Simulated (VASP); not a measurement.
# Li in VASP: a series of runs

Li is run at these levels: PBE; tasks: single point, relaxation of cell and atoms.

All numbers are computed with VASP 6.6.1; they aren't measurements. Logs are shortened: lines on timing, memory, paths and dates and some standing lists are left out, and cuts for length are marked.

## Step 1: The cell of the first run

The structure is cubic, space group Pm-3m (No. 221). The conventional cell has a = 2.733 Å, b = 2.733 Å, c = 2.733 Å, α = 90.00°, β = 90.00°, γ = 90.00°. Within 3.6 Å of Li (site symmetry m-3m) lie 6 Li at 2.73 Å.

The cell was generated, and may not be a known phase.

## Step 2: Single point, PBE

INCAR

```
PREC     = Accurate       # precision mode
ENCUT    = 520            # plane-wave cutoff, eV
EDIFF    = 1E-6           # SCF threshold, eV
ISMEAR   = 0              # smearing method
SIGMA    = 0.1            # smearing width, eV
LREAL    = False          # projectors in reciprocal space
LASPH    = True           # aspherical terms in the spheres
NELM     = 80             # most SCF steps
ALGO     = Fast           # electronic algorithm
ISIF     = 2              # what is computed and relaxed
LWAVE    = False          # write WAVECAR
LCHARG   = False          # write CHGCAR
GGA      = PE             # functional
NBANDS   = 8              # bands
```

KPOINTS

```
regular mesh
0
Gamma
  20 20 20
```

POSCAR

```
Li
1.0
    2.7325652905      0.0000000000      0.0000000000
    0.0000000000      2.7325652905      0.0000000000
    0.0000000000      0.0000000000      2.7325652905
Li
1
Direct
    0.0000000000      0.0000000000      0.0000000000
```

Potentials or basis: VASP PAW PBE potentials, release 64 (Li_sv).

Command:

```sh
$ cat potpaw_PBE.64/Li_sv/POTCAR > POTCAR
$ mpirun -np 1 vasp_std > vasp.out
```

OUTCAR:

```text
PREC = Accurate
   ENCUT = 520
   EDIFF = 1E-6
   ISMEAR = 0
   LREAL = False
   LASPH = True
   NELM = 80
   ISIF = 2
   GGA = PE

 ion  position               nearest neighbor table
   1  0.000  0.000  0.000-

  LATTYP: Found a simple cubic cell.
 ALAT       =     2.7325652905

  Lattice vectors:

 A1 = (   2.7325652905,   0.0000000000,   0.0000000000)
 A2 = (   0.0000000000,   2.7325652905,   0.0000000000)
 A3 = (   0.0000000000,   0.0000000000,   2.7325652905)

Analysis of symmetry for initial positions (statically):
=====================================================================
 Subroutine PRICEL returns:
 Original cell was already a primitive cell.

 Routine SETGRP: Setting up the symmetry group for a
 simple cubic supercell.

 Subroutine GETGRP returns: Found 48 space group operations
 (whereof 48 operations were pure point group operations)
 out of a pool of 48 trial point group operations.

The static configuration has the point symmetry O_h .

Analysis of symmetry for dynamics (positions and initial velocities):
=====================================================================
 Subroutine PRICEL returns:
 Original cell was already a primitive cell.

 Routine SETGRP: Setting up the symmetry group for a
 simple cubic supercell.

 Subroutine GETGRP returns: Found 48 space group operations
 (whereof 48 operations were pure point group operations)
 out of a pool of 48 trial point group operations.

The dynamic configuration has the point symmetry O_h .

 Subroutine INISYM returns: Found 48 space group operations
 (whereof 48 operations are pure point group operations),
 and found     1 'primitive' translations

----------------------------------------------------------------------------------------

                                     Primitive cell

  volume of cell :      20.4038

  direct lattice vectors                    reciprocal lattice vectors
     2.732565291  0.000000000  0.000000000     0.365956489  0.000000000  0.000000000
     0.000000000  2.732565291  0.000000000     0.000000000  0.365956489  0.000000000
     0.000000000  0.000000000  2.732565291     0.000000000  0.000000000  0.365956489

  length of vectors
     2.732565291  2.732565291  2.732565291     0.365956489  0.365956489  0.365956489

  position of ions in fractional coordinates (direct lattice)
     0.000000000  0.000000000  0.000000000

  ion indices of the primitive-cell ions
   primitive index   ion index
                 1           1

----------------------------------------------------------------------------------------

 KPOINTS: regular mesh

Automatic generation of k-mesh.
 Grid dimensions read from file:
 generate k-points for:   20   20   20

 Generating k-lattice:

  Cartesian coordinates                     Fractional coordinates (reciprocal lattice)
     0.018297824  0.000000000  0.000000000     0.050000000  0.000000000  0.000000000
     0.000000000  0.018297824  0.000000000     0.000000000  0.050000000  0.000000000
     0.000000000  0.000000000  0.018297824     0.000000000  0.000000000  0.050000000

  Length of vectors
     0.018297824  0.018297824  0.018297824

  Shift w.r.t. Gamma in fractional coordinates (k-lattice)
     0.000000000  0.000000000  0.000000000

 Subroutine IBZKPT returns following result:
 ===========================================

 Found    286 irreducible k-points:

 Following reciprocal coordinates:
            Coordinates               Weight
  0.000000  0.000000  0.000000      1.000000
  0.050000  0.000000  0.000000      6.000000
  0.100000  0.000000  0.000000      6.000000
  0.150000  0.000000  0.000000      6.000000
  0.200000  0.000000  0.000000      6.000000
  0.250000  0.000000  0.000000      6.000000
[... 16 lines left out ...]
  0.150000  0.100000  0.000000     24.000000
  0.200000  0.100000  0.000000     24.000000
 [... further k-points ...]
   k-points           NKPTS =    286   k-points in BZ     NKDIM =    286   number of bands    NBANDS=      8
   number of dos      NEDOS =    301   number of ions     NIONS =      1
   total plane-waves  NPLWV =   8000
   dimension x,y,z NGX =    20 NGY =   20 NGZ =   20
   dimension x,y,z NGXF=    40 NGYF=   40 NGZF=   40
   ions per type =               1
   NGX,Y,Z   is equivalent  to a cutoff of  12.17, 12.17, 12.17 a.u.
   NGXF,Y,Z  is equivalent  to a cutoff of  24.34, 24.34, 24.34 a.u.
 SYSTEM =  unknown system
   PREC   = accura    normal or accurate (medium, high low for compatibility)
   ISTART =      0    job   : 0-new  1-cont  2-samecut
   ICHARG =      2    charge: 1-file 2-atom 10-const
   ISPIN  =      1    spin polarized calculation?
   LNONCOLLINEAR =      F non collinear calculations
   LSORBIT =      F    spin-orbit coupling
   LASPH  =      T    aspherical Exc in radial PAW
   ENCUT  =  520.0 eV  38.22 Ry    6.18 a.u.   5.08  5.08  5.08*2*pi/ulx,y,z
   NELM   =     80;   NELMIN=  2; NELMDL= -5     # of ELM steps
   EDIFF  = 0.1E-05   stopping-criterion for ELM
   LREAL  =      F    real-space projection
   EDIFFG = 0.1E-04   stopping-criterion for IOM
   NSW    =      0    number of steps for IOM
   IBRION =     -1    ionic relax: 0-MD 1-quasi-New 2-CG
   NFREE  =      0    steps in history (QN), initial steepest desc. (CG)
   ISIF   =      2    stress and relaxation
   ISYM   =      2    0-nonsym 1-usesym 2-fastsym
   POTIM  = 0.5000    time-step for ionic-motion
   TEBEG  =    0.0;   TEEND  =   0.0 temperature during run
   PSTRESS=    0.0 pullay stress
   NELECT =       3.0000    total number of electrons
   NUPDOWN=      -1.0000    fix difference up-down
   EMIN   =  10.00;   EMAX   =-10.00  energy-range for DOS
   EFERMI =   0.00;   METHOD = LEGACY
   ISMEAR =     0;   SIGMA  =   0.10  broadening in eV -4-tet -1-fermi 0-gaus
   EFERMI_NEDOS =   21; number of points for ismear=-14 and -15
   IALGO  =     68    algorithm
   IMIX   =      4    mixing-type and parameters
     AMIX     =   0.40;   BMIX     =  1.00
     AMIX_MAG =   1.60;   BMIX_MAG =  1.00
  volume/ion in A,a.u.               =      20.40       137.69
  Fermi-wavevector in a.u.,A,eV,Ry     =   0.864062  1.632840 10.158143  0.746602
  Thomas-Fermi vector in A             =   1.982103
   LORBIT       =      0    0 simple, 1 ext, 2 COOP (PROOUT), +10 PAW based schemes
   GGA     = PE    functional components
   LHFCALC =     F    Hartree Fock is set to
   AEXX    =    0.0000 exact exchange contribution
   IVDW    =     0    specifies the selected vdW correction
   LEPSILON=     F    determine dielectric tensor
   LRPA    =     F    only Hartree local field effects (RPA)
 non-spin polarized calculation
 RMM-DIIS sequential band-by-band and
 Gauss-broadening in eV      SIGMA  =   0.10
  energy-cutoff  :      520.00
  volume of cell :       20.40
 maximum number of plane-waves:       562
   NGX = 11   NGY = 11   NGZ = 11

 number of electron       3.0000009 magnetization

 Free energy of the ion-electron system (eV)
  ---------------------------------------------------
  ext. energy  EPLUGINS =         0.00000000
  ---------------------------------------------------
  free energy    TOTEN  =        -1.78692467 eV

  energy without entropy =       -1.78494017  energy(sigma->0) =       -1.78593242

 E-fermi :   0.5482     XC(G=0):  -7.0261

 val. band max:        0.5448408530   @ k =   0.4000   0.2500   0.1000
 cond. band min:       0.6189776711   @ k =   0.4500   0.2000   0.1000
 fundamental gap:      0.0741368182
 Fermi energy:         0.5481626811

 k-point     1 :       0.0000    0.0000    0.0000
  band No.  band energies     occupation
      1     -46.2212      2.00000
      2      -2.9111      2.00000
      3      12.5218      0.00000
      4      12.5218      0.00000
      5      12.5218      0.00000
      6      14.9057      0.00000
      7      14.9057      0.00000
      8      21.0651      0.00000

 k-point     2 :       0.0500    0.0000    0.0000
  band No.  band energies     occupation
      1     -46.2208      2.00000
      2      -2.8744      2.00000
      3      11.7321      0.00000
      4      12.5658      0.00000
      5      12.5658      0.00000
      6      14.9550      0.00000
      7      15.7495      0.00000
      8      21.0374      0.00000

 k-point     3 :       0.1000    0.0000    0.0000
  band No.  band energies     occupation
      1     -46.2194      2.00000
      2      -2.7632      2.00000
      3      10.3946      0.00000
      4      12.6972      0.00000
      5      12.6972      0.00000
      6      15.1028      0.00000
      7      17.2169      0.00000
      8      21.0013      0.00000

 k-point     4 :       0.1500    0.0000    0.0000
  band No.  band energies     occupation
      1     -46.2170      2.00000
      2      -2.5782      2.00000
      3       9.0319      0.00000
      4      12.9140      0.00000
      5      12.9140      0.00000
      6      15.3488      0.00000
      7      18.6157      0.00000
      8      21.1238      0.00000

 k-point     5 :       0.2000    0.0000    0.0000
  band No.  band energies     occupation
      1     -46.2141      2.00000
      2      -2.3215      2.00000
      3       7.7277      0.00000
      4      13.2120      0.00000
      5      13.2120      0.00000
      6      15.6921      0.00000
      7      19.3704      0.00000
      8      21.8790      0.00000
[... 177 lines left out ...]
 k-point    22 :       0.1000    0.1000    0.0000
  band No.  band energies     occupation
      1     -46.2173      2.00000
      2      -2.6129      2.00000
      3       9.9781      0.00000
      4      11.3174      0.00000
      5      12.8723      0.00000
      6      16.5109      0.00000
      7      18.1943      0.00000
      8      20.8147      0.00000

 k-point    23 :       0.1500    0.1000    0.0000
  band No.  band energies     occupation
      1     -46.2150      2.00000
      2      -2.4265      2.00000
      3       8.9523      0.00000
      4      11.2377      0.00000
      5      13.0885      0.00000
      6      16.9557      0.00000
      7      19.3664      0.00000
      8      20.7639      0.00000

 k-point    24 :       0.2000    0.1000    0.0000
  band No.  band energies     occupation
      1     -46.2121      2.00000
      2      -2.1672      2.00000
      3       7.7476      0.00000
      4      11.4653      0.00000
      5      13.3856      0.00000
      6      17.3257      0.00000
      7      19.6441      0.00000
      8      21.6440      0.00000

 [... further k-points ...]

------------------------ aborting loop because EDIFF is reached ----------------------------------------

  FORCE on cell =-STRESS in cart. coord.  units (eV):
  Direction    XX          YY          ZZ          XY          YZ          ZX
  --------------------------------------------------------------------------------------
  -------------------------------------------------------------------------------------
  Total       -0.0072410     -0.0072410     -0.0072410      0.0000000     -0.0000000     -0.0000000
  in kB       -0.5685890     -0.5685890     -0.5685890      0.0000000     -0.0000000     -0.0000000
  external PRESSURE =      -0.5685890 kB  Pullay stress =       0.0000000 kB

 VOLUME and BASIS-vectors are now :
 -----------------------------------------------------------------------------
  energy-cutoff  :      520.00
  volume of cell :       20.40
      direct lattice vectors                 reciprocal lattice vectors
     2.732565291  0.000000000  0.000000000     0.365956489  0.000000000  0.000000000
     0.000000000  2.732565291  0.000000000     0.000000000  0.365956489  0.000000000
     0.000000000  0.000000000  2.732565291     0.000000000  0.000000000  0.365956489

 POSITION                                       TOTAL-FORCE (eV/Angst)
 -----------------------------------------------------------------------------------
      0.00000      0.00000      0.00000         0.000000      0.000000      0.000000
 -----------------------------------------------------------------------------------
    total drift:                               -0.000000      0.000000      0.000000

  FREE ENERGIE OF THE ION-ELECTRON SYSTEM (eV)
  ---------------------------------------------------
  free  energy   TOTEN  =        -1.7869246687 eV

  energy  without entropy=       -1.7849401723  energy(sigma->0) =       -1.78593242
```

Wall time 17 s (1 thread of Intel Xeon Platinum 8559C (Emerald Rapids), shared host); peak memory 0.14 GiB.

Results:

- Free energy: -1.7869 eV
- Band gap on the k mesh: zero (an odd number of electrons rules out a gap without spin polarisation)

Caveat: the cutoff is under 1.25 times the usual one of these potentials, so pressure, stress and relaxed cells hold a basis-set (Pulay) error.

## Step 3: Relaxation of cell and atoms, PBE

INCAR

```
SYSTEM = Li
  ALGO = Normal
  EDIFF = 1E-6
  EDIFFG = -0.01
  ENCUT = 600
  GGA = PE
  IBRION = 2
  ISIF = 3
  ISMEAR = 0
  LASPH = .True.
  LCHARG = .False.
  LREAL = .False.
  LWAVE = .False.
  NELM = 60
  NSW = 100
  PREC = Accurate
  SIGMA = 0.1
```

KPOINTS

```
k-points
0
Gamma
  20 20 20
  0 0 0
```

POSCAR is that of step 2.

Potentials or basis: VASP PAW PBE potentials, release 64 (Li_sv).

Command:

```sh
$ cat potpaw_PBE.64/Li_sv/POTCAR > POTCAR
$ mpirun -np 1 vasp_std > vasp.out
```

OUTCAR:

```text
SYSTEM = Li
   EDIFF = 1E-6
   EDIFFG = -0.01
   ENCUT = 600
   GGA = PE
   IBRION = 2
   ISIF = 3
   ISMEAR = 0
   LASPH = .True.
   LREAL = .False.
   NELM = 60
   NSW = 100
   PREC = Accurate

 ion  position               nearest neighbor table
   1  0.000  0.000  0.000-

  LATTYP: Found a simple cubic cell.
 ALAT       =     2.7325652905

  Lattice vectors:

 A1 = (   2.7325652905,   0.0000000000,   0.0000000000)
 A2 = (   0.0000000000,   2.7325652905,   0.0000000000)
 A3 = (   0.0000000000,   0.0000000000,   2.7325652905)

Analysis of symmetry for initial positions (statically):
=====================================================================
 Subroutine PRICEL returns:
 Original cell was already a primitive cell.

 Routine SETGRP: Setting up the symmetry group for a
 simple cubic supercell.

 Subroutine GETGRP returns: Found 48 space group operations
 (whereof 48 operations were pure point group operations)
 out of a pool of 48 trial point group operations.

The static configuration has the point symmetry O_h .

Analysis of symmetry for dynamics (positions and initial velocities):
[... 166 lines left out ...]
  -------------------------------------------------------------------------------------
  Total       -0.0150058     -0.0150058     -0.0150058     -0.0000000      0.0000000     -0.0000000
  in kB       -1.1783091     -1.1783091     -1.1783091     -0.0000000      0.0000000     -0.0000000
  external PRESSURE =      -1.1783091 kB  Pullay stress =       0.0000000 kB
[... 57 lines left out ...]
--------------------------------------- Ionic step        3  -------------------------------------------

 number of electron       2.9999999 magnetization

 Free energy of the ion-electron system (eV)
  ---------------------------------------------------
  ext. energy  EPLUGINS =         0.00000000
  ---------------------------------------------------
  free energy    TOTEN  =        -1.78676003 eV

  energy without entropy =       -1.78477810  energy(sigma->0) =       -1.78576906

 E-fermi :   0.5718     XC(G=0):  -7.0472

 val. band max:        0.5692543320   @ k =   0.4000   0.2500   0.1000
 cond. band min:       0.6413633089   @ k =   0.4500   0.2000   0.1000
 fundamental gap:      0.0721089769
 Fermi energy:         0.5717667198

 k-point     1 :       0.0000    0.0000    0.0000
  band No.  band energies     occupation
      1     -46.1780      2.00000
      2      -2.9001      2.00000
      3      12.6173      0.00000
      4      12.6173      0.00000
      5      12.6173      0.00000
[... 177 lines left out ...]
 k-point    24 :       0.2000    0.1000    0.0000
  band No.  band energies     occupation
      1     -46.1684      2.00000
      2      -2.1526      2.00000
      3       7.8145      0.00000
      4      11.5549      0.00000
      5      13.4868      0.00000

 [... further k-points ...]

------------------------ aborting loop because EDIFF is reached ----------------------------------------

  FORCE on cell =-STRESS in cart. coord.  units (eV):
  Direction    XX          YY          ZZ          XY          YZ          ZX
  --------------------------------------------------------------------------------------
  -------------------------------------------------------------------------------------
  Total       -0.0021043     -0.0021043     -0.0021043     -0.0000000     -0.0000000      0.0000000
  in kB       -0.1666802     -0.1666802     -0.1666802     -0.0000000     -0.0000000      0.0000000
  external PRESSURE =      -0.1666802 kB  Pullay stress =       0.0000000 kB
[... 16 lines left out ...]
  FREE ENERGIE OF THE ION-ELECTRON SYSTEM (eV)
  ---------------------------------------------------
  free  energy   TOTEN  =        -1.7867600277 eV

  energy  without entropy=       -1.7847780982  energy(sigma->0) =       -1.78576906

 reached required accuracy - stopping structural energy minimisation
```

OSZICAR:

```text
N       E                     dE             d eps       ncg     rms          rms(c)
DAV:   1     0.944687690850E+00    0.94469E+00   -0.74527E+02  2865   0.445E+02
DAV:   2    -0.163090286752E+01   -0.25756E+01   -0.24846E+01  4025   0.617E+01
DAV:   3    -0.178428508879E+01   -0.15338E+00   -0.15251E+00  3670   0.108E+01
DAV:   4    -0.178960435321E+01   -0.53193E-02   -0.53012E-02  3820   0.167E+00
[... 13 lines left out ...]
DAV:   1    -0.178684258912E+01   -0.13118E-03   -0.31993E-03  3695   0.596E-01    0.118E-01
DAV:   2    -0.178681103712E+01    0.31552E-04   -0.51114E-04  3280   0.201E-01    0.797E-02
DAV:   3    -0.178676713561E+01    0.43902E-04   -0.16277E-04  5430   0.815E-02    0.300E-02
DAV:   4    -0.178676034354E+01    0.67921E-05   -0.97894E-06  5095   0.293E-02    0.381E-03
DAV:   5    -0.178676002767E+01    0.31587E-06   -0.58329E-07  1820   0.842E-03
   3 F= -.17867600E+01 E0= -.17857691E+01  d E =-.798543E-04
```

CONTCAR:

```text
Li
   1.00000000000000
     2.7246526393947899    0.0000000000000000   -0.0000000000000000
    -0.0000000000000000    2.7246526393947899   -0.0000000000000000
     0.0000000000000000    0.0000000000000000    2.7246526393947899
  Li
     1
Direct
     0.0000000000000000    0.0000000000000000    0.0000000000000000

  0.00000000E+00  0.00000000E+00  0.00000000E+00
```

It took 15 s on 1 thread of Intel Xeon Platinum 8559C (Emerald Rapids), shared host; peak memory 0.15 GiB.

What came out:

```
Free energy                           : -1.7868 eV
Relaxed volume                        : 20.23 Å³/atom
Relaxed cell                          : a = 2.725 Å, b = 2.725 Å, c = 2.725 Å, α = 90.00°, β = 90.00°, γ = 90.00°
Space group after relaxing (to 0.1 Å) : Pm-3m (No. 221)
Energy gained by relaxing             : 0.1 meV/atom
Ionic steps                           : 3
Pressure after relaxing               : 0.0 GPa
Band gap on the k mesh                : zero (an odd number of electrons rules out a gap without spin polarisation)
```

Final structure:
```xyz
1
Lattice="2.7247 0.0000 0.0000 0.0000 2.7247 0.0000 0.0000 0.0000 2.7247" Properties=species:S:1:pos:R:3 pbc="T T T"
Li    0.0000    0.0000    0.0000
```

Levels at points of the mesh, in eV from the Fermi level:
| k point | band 1 | band 2 | band 3 | band 4 | band 5 |
| --- | --- | --- | --- | --- | --- |
| (0.00, 0.00, 0.00) | -46.75 | -3.47 | 12.05 | 12.05 | 12.05 |
| (0.50, 0.00, 0.00) | -46.73 | -0.69 | 2.07 | 14.99 | 14.99 |
| (0.50, 0.50, 0.00) | -46.71 | 3.21 | 3.21 | 5.74 | 8.43 |
| (0.50, 0.50, 0.50) | -46.69 | 6.74 | 6.74 | 6.74 | 10.20 |

Caveat: the cutoff is under 1.25 times the usual one of these potentials, so pressure, stress and relaxed cells hold a basis-set (Pulay) error.

[end of part 1 of 2]

The gap in the log of VASP goes by the Fermi energy; the results here count the filled bands.